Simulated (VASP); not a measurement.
# CrSO in VASP: further runs

CrSO is run at these levels: HSE06, PBE, PBEsol, LDA; tasks: single point, relaxation of cell and atoms.

All numbers are computed with VASP 6.6.1; they aren't measurements. Logs are shortened: lines on timing, memory, paths and dates and some standing lists are left out, and cuts for length are marked.

## Step 1: The cell of the first run

The cell holds a slab with vacuum, 3 atoms: a = 2.786 Å, b = 2.786 Å, c = 29.435 Å, α = 90.00°, β = 90.00°, γ = 120.00°.

## Step 2: Single point, HSE06

File POSCAR:

```
CrSO
1.0
    2.7858737730      0.0000000000      0.0000000000
   -1.3929368865      2.4126374592      0.0000000000
    0.0000000000      0.0000000000     29.4349195984
Cr O S
1 1 1
Direct
    0.3333333333      0.6666666667      0.3111404902
    0.6666666667      0.3333333333      0.3468820257
    0.6666666667      0.3333333333      0.2592553422
```

File INCAR.step1:

```
SYSTEM = CrSO
ALGO = Normal ; DIPOL = 0.5 0.5 0.306
EDIFF = 1E-5 ; ENCUT = 520
GGA = PE ; IDIPOL = 3
ISIF = 2 ; ISMEAR = -1
LASPH = .TRUE. ; LDIPOL = .TRUE.
LREAL = .FALSE. ; LWAVE = .TRUE.
NBANDS = 19 ; NELM = 80
PREC = Accurate ; SIGMA = 0.02
```

File INCAR.step2:

```
SYSTEM = CrSO
ALGO = Normal ; DIPOL = 0.5 0.5 0.306
EDIFF = 1E-6 ; ENCUT = 520
GGA = PE ; HFSCREEN = 0.2079
IDIPOL = 3 ; ISIF = 2
ISMEAR = -1 ; ISTART = 1
LASPH = .TRUE. ; LCHARG = .TRUE.
LDIPOL = .TRUE. ; LELF = .TRUE.
LHFCALC = .TRUE. ; LREAL = .FALSE.
LVACPOTAV = .TRUE. ; LVHAR = .TRUE.
LWAVE = .FALSE. ; NBANDS = 19
NELM = 80 ; PREC = Accurate
PRECFOCK = Normal ; SIGMA = 0.02
```

File KPOINTS:

```
k-points
0
G
  6 6 1
  0 0 0
```

Potentials or basis: VASP PAW PBE potentials, release 64 (Cr_pv, O, S).

The run is started by

```
cat potpaw_PBE.64/Cr_pv/POTCAR potpaw_PBE.64/O/POTCAR potpaw_PBE.64/S/POTCAR > POTCAR
cp INCAR.step1 INCAR
mpirun -np 1 vasp_std > vasp.out
cp INCAR.step2 INCAR
mpirun -np 1 vasp_std > vasp.out
```

OUTCAR:

```text
SYSTEM = CrSO
   EDIFF = 1E-6
   ENCUT = 520
   GGA = PE
   HFSCREEN = 0.2079
   ISIF = 2
   ISMEAR = -1
   ISTART = 1
   LASPH = .TRUE.
   LHFCALC = .TRUE.
   LREAL = .FALSE.
   NELM = 80
   PREC = Accurate
   PRECFOCK = Normal

 ion  position               nearest neighbor table
   1  0.333  0.667  0.311-   2 1.92   2 1.92   2 1.92   3 2.22   3 2.22   3 2.22
   2  0.667  0.333  0.347-   1 1.92   1 1.92   1 1.92
   3  0.667  0.333  0.259-   1 2.22   1 2.22   1 2.22

  LATTYP: Found a hexagonal cell.
 ALAT       =     2.7858737730
 C/A-ratio  =    10.5657764841

  Lattice vectors:

 A1 = (   2.7858737730,   0.0000000000,   0.0000000000)
 A2 = (  -1.3929368865,   2.4126374592,   0.0000000000)
 A3 = (   0.0000000000,   0.0000000000,  29.4349195984)

Analysis of symmetry for initial positions (statically):
=====================================================================
 Subroutine PRICEL returns:
 Original cell was already a primitive cell.

 Routine SETGRP: Setting up the symmetry group for a
 hexagonal supercell.

 Subroutine GETGRP returns: Found  6 space group operations
 (whereof  6 operations were pure point group operations)
 out of a pool of 24 trial point group operations.

The static configuration has the point symmetry C_3v.

Analysis of symmetry for dynamics (positions and initial velocities):
=====================================================================
 Subroutine PRICEL returns:
 Original cell was already a primitive cell.

 Routine SETGRP: Setting up the symmetry group for a
 hexagonal supercell.

 Subroutine GETGRP returns: Found  6 space group operations
 (whereof  6 operations were pure point group operations)
 out of a pool of 24 trial point group operations.

The dynamic configuration has the point symmetry C_3v.

 Subroutine INISYM returns: Found  6 space group operations
 (whereof  6 operations are pure point group operations),
 and found     1 'primitive' translations

----------------------------------------------------------------------------------------

                                     Primitive cell

  volume of cell :     197.8410

  direct lattice vectors                    reciprocal lattice vectors
     2.785873773  0.000000000  0.000000000     0.358953808  0.207242078  0.000000000
    -1.392936887  2.412637459  0.000000000     0.000000000  0.414484156  0.000000000
     0.000000000  0.000000000 29.434919598     0.000000000  0.000000000  0.033973254

  length of vectors
[... 76 lines left out ...]
   PSTRESS=    0.0 pullay stress
   NELECT =      24.0000    total number of electrons
   NUPDOWN=      -1.0000    fix difference up-down
   EMIN   =  10.00;   EMAX   =-10.00  energy-range for DOS
   EFERMI =   0.00;   METHOD = LEGACY
   ISMEAR =    -1;   SIGMA  =   0.02  broadening in eV -4-tet -1-fermi 0-gaus
   EFERMI_NEDOS =   21; number of points for ismear=-14 and -15
   IALGO  =     38    algorithm
   IMIX   =      1    mixing-type and parameters
     AMIX     =   0.40;   BMIX     =  1.00
     AMIX_MAG =   1.60;   BMIX_MAG =  1.00
  volume/ion in A,a.u.               =      65.95       445.03
  Fermi-wavevector in a.u.,A,eV,Ry     =   0.810413  1.531459  8.935890  0.656769
  Thomas-Fermi vector in A             =   1.919584
   LORBIT       =      0    0 simple, 1 ext, 2 COOP (PROOUT), +10 PAW based schemes
   GGA     = PE    functional components
   LHFCALC =     T    Hartree Fock is set to
   PRECFOCK=normal    Normal, Fast or Accurate (Low or Medium for compatibility)
   ENCUT4O =  -1.0   cutoff for four orbital integrals eV
   NKREDX  =     1    reduce k-point grid by
   NKREDY  =     1    reduce k-point grid by
   NKREDZ  =     1    reduce k-point grid by
   AEXX    =    0.2500 exact exchange contribution
   HFSCREEN=    0.2079 screening length (either q_TF or 0.3 A-1)
   HFSCREENC=   0.2079 screening length for correlation (either q_TF or 0.3 A-1)
   ENCUTFOCK=  -1.0 apply spherical cutoff to Coloumb kernel
   IVDW    =     0    specifies the selected vdW correction
   LEPSILON=     F    determine dielectric tensor
   LRPA    =     F    only Hartree local field effects (RPA)
 non-spin polarized calculation
  energy-cutoff  :      520.00
  volume of cell :      197.84
 maximum number of plane-waves:      5358
 NGX is ok and might be reduce to    24
  NGX = 16; NGY = 16; NGZ =180

 number of electron      23.9999994 magnetization

 dipolmoment           0.000000      0.000000      0.093037 electrons x Angstroem

 Free energy of the ion-electron system (eV)
  ---------------------------------------------------
  ext. energy  EPLUGINS =         0.00000000
  ---------------------------------------------------
  free energy    TOTEN  =       -26.94689024 eV

  energy without entropy =      -26.94689024  energy(sigma->0) =      -26.94689024

 E-fermi :  -3.6502     XC(G=0):  -2.1068

 val. band max:       -4.0097446563   @ k =   0.0000   0.0000   0.0000
 cond. band min:      -3.2765112403   @ k =   0.3333   0.3333   0.0000
 fundamental gap:      0.7332334161
 Fermi energy:        -3.6501552446

 k-point     1 :       0.0000    0.0000    0.0000
  band No.  band energies     occupation
      1     -51.5893      2.00000
      2     -51.4072      2.00000
      3     -51.4072      2.00000
      4     -25.4450      2.00000
      5     -21.8504      2.00000
      6     -11.9482      2.00000
[... 131 lines left out ...]
      6     -11.7145      2.00000
[... 11 lines left out ...]
     18       4.8722      0.00000
     19       4.9892      0.00000

------------------------ aborting loop because EDIFF is reached ----------------------------------------

  FORCE on cell =-STRESS in cart. coord.  units (eV):
  Direction    XX          YY          ZZ          XY          YZ          ZX
  --------------------------------------------------------------------------------------
  -------------------------------------------------------------------------------------
  Total        0.0713998      0.0713998      0.0115502      0.0000000      0.0000000     -0.0000000
  in kB        0.5782175      0.5782175      0.0935374      0.0000000      0.0000000     -0.0000000
  external PRESSURE =       0.4166574 kB  Pullay stress =       0.0000000 kB

 VOLUME and BASIS-vectors are now :
 -----------------------------------------------------------------------------
  energy-cutoff  :      520.00
  volume of cell :      197.84
      direct lattice vectors                 reciprocal lattice vectors
     2.785873773  0.000000000  0.000000000     0.358953808  0.207242078  0.000000000
    -1.392936887  2.412637459  0.000000000     0.000000000  0.414484156  0.000000000
     0.000000000  0.000000000 29.434919598     0.000000000  0.000000000  0.033973254

 POSITION                                       TOTAL-FORCE (eV/Angst)
 -----------------------------------------------------------------------------------
     -0.00000      1.60842      9.15840        -0.000000      0.000000     -0.153419
      1.39294      0.80421     10.21044         0.000000      0.000000      0.123375
      1.39294      0.80421      7.63116        -0.000000      0.000000      0.030044
 -----------------------------------------------------------------------------------
    total drift:                               -0.000000      0.000000      0.001426

  FREE ENERGIE OF THE ION-ELECTRON SYSTEM (eV)
  ---------------------------------------------------
  free  energy   TOTEN  =       -26.9468902360 eV

  energy  without entropy=      -26.9468902353  energy(sigma->0) =      -26.94689024

 vacuum level on the upper side and lower side of the slab         3.693         1.139
```

OSZICAR.step1:

```text
N       E                     dE             d eps       ncg     rms          rms(c)
DAV:   1     0.196779278924E+03    0.19678E+03   -0.11785E+04   330   0.981E+02
DAV:   2    -0.456206790379E+01   -0.20134E+03   -0.19438E+03   351   0.263E+02
DAV:   3    -0.267457273681E+02   -0.22184E+02   -0.22048E+02   333   0.907E+01
[... 16 lines left out ...]
DAV:  20    -0.217960295399E+02   -0.44576E-04   -0.74121E-06   211   0.229E-02    0.432E-03
DAV:  21    -0.217960409353E+02   -0.11395E-04   -0.32074E-06   180   0.175E-02    0.328E-03
DAV:  22    -0.217960510855E+02   -0.10150E-04   -0.54437E-07   172   0.469E-03    0.207E-03
DAV:  23    -0.217960616046E+02   -0.10519E-04   -0.15572E-06   185   0.848E-03    0.245E-03
DAV:  24    -0.217960651021E+02   -0.34975E-05   -0.18588E-07   160   0.308E-03
   1 F= -.21796065E+02 E0= -.21796039E+02  d E =-.512292E-04
```

Run time: 17 min. Hardware: 1 thread of Intel Xeon 8259CL, shared host; peak memory 0.49 GiB.

What came out:

| Property | Result |
| --- | --- |
| Free energy | -26.9469 eV |
| Largest force | 0.153 eV/Å |
| Band gap on the k mesh | 0.73 eV (least direct gap 1.78 eV) |

Forces on the atoms (eV/Å):
```
Cr   0.000  0.000 -0.153
O    0.000  0.000  0.123
S    0.000  0.000  0.030
```

Caveat: the k points lie up to 0.43 Å⁻¹ apart; the PAW data sets were made with another functional, which shifts forces and pressure a little; the run has no spin polarisation. Spin polarisation is off, so any magnetic state and its effect on volume and gap are missing.

[end of part 1 of 2]
